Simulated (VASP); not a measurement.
# Re (P6_3/mmc) in VASP: electric field gradients with PBE

Aim: the electric field gradients of Re with PBE.

Program: VASP 6.6.1. These are calculated values, not measurements. Logs are shortened: lines on timing, memory, paths and dates and some standing lists are left out, and cuts for length are marked.

## (1) The cell of the first run

Symmetry: P6_3/mmc, No. 194, hexagonal system. Conventional cell: a = 2.728 Å, b = 2.728 Å, c = 4.410 Å, α = 90.00°, β = 90.00°, γ = 120.00°. Within 3.6 Å of Re (site symmetry -6m2) lie 12 Re at 2.71 to 2.73 Å.

## (2) Electric field gradients, PBE (14.21 Å³/atom)

INCAR reads:

```
SYSTEM = Re
PREC = Accurate ; ENCUT = 520
EDIFF = 1E-8 ; ISMEAR = -1
SIGMA = 0.08 ; LREAL = .False.
LASPH = .True. ; NELM = 120
ALGO = Normal ; ISIF = 2
LWAVE = .False. ; LCHARG = .False.
GGA = PE ; LEFG = .True.
NBANDS = 14 ; GGA_COMPAT = .False.
```

KPOINTS reads:

```
regular mesh
0
Gamma
  14 14 8
  0 0 0
```

POSCAR reads:

```
Re
1.0
    2.7277339515      0.0000000000      0.0000000000
   -1.3638669757      2.3622868968      0.0000000000
    0.0000000000      0.0000000000      4.4098328970
Re
2
Direct
    0.3333333333      0.6666666667      0.2500000000
    0.6666666667      0.3333333333      0.7500000000
```

Potentials or basis: VASP PAW PBE potentials, release 64 (Re).

On the command line:

```sh
$ cat potpaw_PBE.64/Re/POTCAR > POTCAR
$ mpirun -np 1 vasp_std > vasp.out
```

OUTCAR:

```text
SYSTEM = Re
   PREC = Accurate
   ENCUT = 520
   EDIFF = 1E-8
   ISMEAR = -1
   LREAL = .False.
   LASPH = .True.
   NELM = 120
   ISIF = 2
   GGA = PE

 ion  position               nearest neighbor table
   1  0.333  0.667  0.250-   2 2.71   2 2.71   2 2.71   2 2.71   2 2.71   2 2.71
   2  0.667  0.333  0.750-   1 2.71   1 2.71   1 2.71   1 2.71   1 2.71   1 2.71

  LATTYP: Found a hexagonal cell.
 ALAT       =     2.7277339515
 C/A-ratio  =     1.6166653257

  Lattice vectors:

 A1 = (   2.7277339515,   0.0000000000,   0.0000000000)
 A2 = (  -1.3638669757,   2.3622868968,   0.0000000000)
 A3 = (   0.0000000000,   0.0000000000,   4.4098328970)

Analysis of symmetry for initial positions (statically):
=====================================================================
 Subroutine PRICEL returns:
 Original cell was already a primitive cell.

 Routine SETGRP: Setting up the symmetry group for a
 hexagonal supercell.

 Subroutine GETGRP returns: Found 24 space group operations
 (whereof 12 operations were pure point group operations)
 out of a pool of 24 trial point group operations.

The static configuration has the point symmetry D_3d.
 The point group associated with its full space group is D_6h.

Analysis of symmetry for dynamics (positions and initial velocities):
=====================================================================
 Subroutine PRICEL returns:
 Original cell was already a primitive cell.

 Routine SETGRP: Setting up the symmetry group for a
 hexagonal supercell.

 Subroutine GETGRP returns: Found 24 space group operations
 (whereof 12 operations were pure point group operations)
 out of a pool of 24 trial point group operations.

The dynamic configuration has the point symmetry D_3d.
 The point group associated with its full space group is D_6h.

 Subroutine INISYM returns: Found 24 space group operations
 (whereof 12 operations are pure point group operations),
 and found     1 'primitive' translations

----------------------------------------------------------------------------------------

                                     Primitive cell

  volume of cell :      28.4156

  direct lattice vectors                    reciprocal lattice vectors
     2.727733951  0.000000000  0.000000000     0.366604668  0.211659304  0.000000000
    -1.363866976  2.362286897  0.000000000     0.000000000  0.423318608  0.000000000
     0.000000000  0.000000000  4.409832897     0.000000000  0.000000000  0.226765962

  length of vectors
     2.727733951  2.727733952  4.409832897     0.423318608  0.423318608  0.226765962

  position of ions in fractional coordinates (direct lattice)
     0.333333333  0.666666667  0.250000000
     0.666666667  0.333333333  0.750000000

  ion indices of the primitive-cell ions
   primitive index   ion index
                 1           1
                 2           2

----------------------------------------------------------------------------------------

 KPOINTS: regular mesh

Automatic generation of k-mesh.
 Grid dimensions read from file:
 generate k-points for:   14   14    8

 Generating k-lattice:

  Cartesian coordinates                     Fractional coordinates (reciprocal lattice)
     0.026186048  0.015118522  0.000000000     0.071428571  0.000000000  0.000000000
     0.000000000  0.030237043  0.000000000     0.000000000  0.071428571  0.000000000
     0.000000000  0.000000000  0.028345745     0.000000000  0.000000000  0.125000000

  Length of vectors
     0.030237043  0.030237043  0.028345745

  Shift w.r.t. Gamma in fractional coordinates (k-lattice)
     0.000000000  0.000000000  0.000000000

 Subroutine IBZKPT returns following result:
 ===========================================

 Found    120 irreducible k-points:

 Following reciprocal coordinates:
            Coordinates               Weight
  0.000000  0.000000  0.000000      1.000000
  0.071429  0.000000  0.000000      6.000000
  0.142857 -0.000000  0.000000      6.000000
  0.214286 -0.000000  0.000000      6.000000
  0.285714  0.000000  0.000000      6.000000
  0.357143 -0.000000  0.000000      6.000000
[... 16 lines left out ...]
  0.285714  0.285714  0.000000      6.000000
  0.357143  0.285714  0.000000      6.000000
 [... further k-points ...]
   k-points           NKPTS =    120   k-points in BZ     NKDIM =    120   number of bands    NBANDS=     14
   number of dos      NEDOS =    301   number of ions     NIONS =      2
   total plane-waves  NPLWV =  14400
   dimension x,y,z NGX =    20 NGY =   20 NGZ =   36
   dimension x,y,z NGXF=    40 NGYF=   40 NGZF=   72
   ions per type =               2
   NGX,Y,Z   is equivalent  to a cutoff of  12.19, 12.19, 13.57 a.u.
   NGXF,Y,Z  is equivalent  to a cutoff of  24.38, 24.38, 27.14 a.u.
 SYSTEM =  Re
   PREC   = accura    normal or accurate (medium, high low for compatibility)
   ISTART =      0    job   : 0-new  1-cont  2-samecut
   ICHARG =      2    charge: 1-file 2-atom 10-const
   ISPIN  =      1    spin polarized calculation?
   LNONCOLLINEAR =      F non collinear calculations
   LSORBIT =      F    spin-orbit coupling
   LASPH  =      T    aspherical Exc in radial PAW
   ENCUT  =  520.0 eV  38.22 Ry    6.18 a.u.   5.07  5.07  8.20*2*pi/ulx,y,z
   NELM   =    120;   NELMIN=  2; NELMDL= -5     # of ELM steps
   EDIFF  = 0.1E-07   stopping-criterion for ELM
   LREAL  =      F    real-space projection
   EDIFFG = 0.1E-06   stopping-criterion for IOM
   NSW    =      0    number of steps for IOM
   IBRION =     -1    ionic relax: 0-MD 1-quasi-New 2-CG
   NFREE  =      0    steps in history (QN), initial steepest desc. (CG)
   ISIF   =      2    stress and relaxation
   ISYM   =      2    0-nonsym 1-usesym 2-fastsym
   POTIM  = 0.5000    time-step for ionic-motion
   TEBEG  =    0.0;   TEEND  =   0.0 temperature during run
   PSTRESS=    0.0 pullay stress
   NELECT =      14.0000    total number of electrons
   NUPDOWN=      -1.0000    fix difference up-down
   EMIN   =  10.00;   EMAX   =-10.00  energy-range for DOS
   EFERMI =   0.00;   METHOD = LEGACY
   ISMEAR =    -1;   SIGMA  =   0.08  broadening in eV -4-tet -1-fermi 0-gaus
   EFERMI_NEDOS =   21; number of points for ismear=-14 and -15
   IALGO  =     38    algorithm
   IMIX   =      4    mixing-type and parameters
     AMIX     =   0.40;   BMIX     =  1.00
     AMIX_MAG =   1.60;   BMIX_MAG =  1.00
  volume/ion in A,a.u.               =      14.21        95.88
  Fermi-wavevector in a.u.,A,eV,Ry     =   1.293000  2.443416 22.746893  1.671849
  Thomas-Fermi vector in A             =   2.424673
   LORBIT       =      0    0 simple, 1 ext, 2 COOP (PROOUT), +10 PAW based schemes
   GGA     = PE    functional components
   LHFCALC =     F    Hartree Fock is set to
   AEXX    =    0.0000 exact exchange contribution
   IVDW    =     0    specifies the selected vdW correction
   LEPSILON=     F    determine dielectric tensor
   LRPA    =     F    only Hartree local field effects (RPA)
 non-spin polarized calculation
  energy-cutoff  :      520.00
  volume of cell :       28.42
 maximum number of plane-waves:       782
   NGX = 11   NGY = 11   NGZ = 17

 number of electron      14.0000000 magnetization

 Free energy of the ion-electron system (eV)
  ---------------------------------------------------
  ext. energy  EPLUGINS =         0.00000000
  ---------------------------------------------------
  free energy    TOTEN  =       -24.77952473 eV

  energy without entropy =      -24.74767850  energy(sigma->0) =      -24.76360161

 E-fermi :   8.3056     XC(G=0): -13.9252

 val. band max:        8.2808692542   @ k =   0.1429  -0.0000   0.0000
 cond. band min:       8.3061559405   @ k =   0.1429   0.1429   0.0000
 fundamental gap:      0.0252866863
 Fermi energy:         8.3055508904

 k-point     1 :       0.0000    0.0000    0.0000
  band No.  band energies     occupation
      1      -1.7832      2.00000
      2       1.4377      2.00000
      3       6.6399      2.00000
      4       6.6505      2.00000
      5       6.6505      2.00000
      6       7.5326      1.99987
      7       7.5326      1.99987
      8       8.5232      0.12348
      9       8.5232      0.12348
     10       9.0090      0.00030
     11      11.8516      0.00000
     12      11.8516      0.00000
     13      18.8046      0.00000
     14      22.5227      0.00000

 k-point     2 :       0.0714    0.0000    0.0000
  band No.  band energies     occupation
      1      -1.5653      2.00000
      2       1.6426      2.00000
      3       6.1385      2.00000
      4       6.8517      2.00000
      5       7.0761      2.00000
      6       7.3800      1.99998
      7       7.7232      1.99862
      8       8.0270      1.94030
      9       8.3526      0.71434
     10       8.5709      0.07002
     11      11.9688      0.00000
     12      12.7913      0.00000
     13      18.8014      0.00000
     14      23.0136      0.00000

 k-point     3 :       0.1429   -0.0000    0.0000
  band No.  band energies     occupation
      1      -0.9448      2.00000
      2       2.1853      2.00000
      3       5.5534      2.00000
      4       6.6918      2.00000
      5       6.9320      2.00000
      6       7.4434      1.99996
      7       7.6614      1.99936
      8       7.9365      1.98036
      9       8.2356      1.41111
     10       8.2809      1.15305
     11      12.2320      0.00000
     12      14.5125      0.00000
     13      18.7066      0.00000
     14      24.2843      0.00000
[... 324 lines left out ...]
 k-point    23 :       0.2857    0.2857    0.0000
  band No.  band energies     occupation
      1       2.9104      2.00000
      2       3.6996      2.00000
      3       4.2085      2.00000
      4       4.6582      2.00000
      5       5.8455      2.00000
      6       6.5398      2.00000
      7       7.9930      1.96057
      8      10.7553      0.00000
      9      12.0794      0.00000
     10      12.1781      0.00000
     11      15.1497      0.00000
     12      15.9645      0.00000
     13      17.5265      0.00000
     14      21.5138      0.00000

 k-point    24 :       0.3571    0.2857    0.0000
  band No.  band energies     occupation
      1       2.8380      2.00000
      2       3.9637      2.00000
      3       4.0802      2.00000
      4       4.9291      2.00000
      5       5.9727      2.00000
      6       6.2670      2.00000
      7       8.2246      1.46670
      8      11.2746      0.00000
      9      11.8076      0.00000
     10      12.0205      0.00000
     11      15.2525      0.00000
     12      15.3526      0.00000
     13      17.1331      0.00000
     14      23.0152      0.00000

 [... further k-points ...]

------------------------ aborting loop because EDIFF is reached ----------------------------------------

  FORCE on cell =-STRESS in cart. coord.  units (eV):
  Direction    XX          YY          ZZ          XY          YZ          ZX
  --------------------------------------------------------------------------------------
  -------------------------------------------------------------------------------------
  Total        3.6958942      3.6958942      3.6827103      0.0000000      0.0000000      0.0000000
  in kB      208.3882990    208.3882990    207.6449418      0.0000000      0.0000000      0.0000000
  external PRESSURE =     208.1405133 kB  Pullay stress =       0.0000000 kB

 VOLUME and BASIS-vectors are now :
 -----------------------------------------------------------------------------
  energy-cutoff  :      520.00
  volume of cell :       28.42
      direct lattice vectors                 reciprocal lattice vectors
     2.727733951  0.000000000  0.000000000     0.366604668  0.211659304  0.000000000
    -1.363866976  2.362286897  0.000000000     0.000000000  0.423318608  0.000000000
     0.000000000  0.000000000  4.409832897     0.000000000  0.000000000  0.226765962

 POSITION                                       TOTAL-FORCE (eV/Angst)
 -----------------------------------------------------------------------------------
     -0.00000      1.57486      1.10246        -0.000000      0.000000      0.000000
      1.36387      0.78743      3.30737         0.000000      0.000000      0.000000
 -----------------------------------------------------------------------------------
    total drift:                                0.000000     -0.000000     -0.000000

  FREE ENERGIE OF THE ION-ELECTRON SYSTEM (eV)
  ---------------------------------------------------
  free  energy   TOTEN  =       -24.7795247273 eV

  energy  without entropy=      -24.7476784973  energy(sigma->0) =      -24.76360161

 Electric field gradients (V/A^2)
---------------------------------------------------------------------
 ion       V_xx      V_yy      V_zz      V_xy      V_xz      V_yz
---------------------------------------------------------------------
   1      36.746    36.746   -73.492    -0.000     0.000     0.000
   2      36.746    36.746   -73.492    -0.000     0.000     0.000
---------------------------------------------------------------------

 Electric field gradients after diagonalization (V/A^2)
 (convention: |V_zz| > |V_xx| > |V_yy|)
----------------------------------------------------------------------
 ion       V_xx      V_yy      V_zz     asymmetry (V_yy - V_xx)/ V_zz
----------------------------------------------------------------------
   1      36.746    36.746   -73.492       0.000
   2      36.746    36.746   -73.492       0.000
----------------------------------------------------------------------

           NMR quadrupolar parameters

 Cq : quadrupolar parameter    Cq=e*Q*V_zz/h
 eta: asymmetry parameters     (V_yy - V_xx)/ V_zz
 Q  : nuclear electric quadrupole moment in mb (millibarn)
----------------------------------------------------------------------
 ion       Cq(MHz)       eta       Q (mb)
----------------------------------------------------------------------
   1      -0.178       0.000       1.000
   2      -0.178       0.000       1.000
----------------------------------------------------------------------
```

Wall time 39 s (1 thread of Intel Xeon 8481C, shared host); peak memory 0.17 GiB.

Results:

```
Free energy                             : -24.7795 eV
Pressure                                : 20.8 GPa
Band gap on the k mesh                  : zero (bands 7 and 8 overlap by 3.43 eV)
Largest electric field gradient by atom : Re -73.5 V/Å²
```

Electric field gradients, principal values (V/Å²):
| atom | least | middle | greatest (by size) |
| --- | --- | --- | --- |
| 1 Re | 36.746 | 36.746 | -73.492 |
| 2 Re | 36.746 | 36.746 | -73.492 |

Caveat: the cell stands under pressure; without QUAD_EFG the Cq values of the log hold for a quadrupole moment of 1 mb, not for the nuclei; spin-orbit coupling is left out, which moves the levels of the heavy elements.

The gap in the log of VASP goes by the Fermi energy; the results here count the filled bands.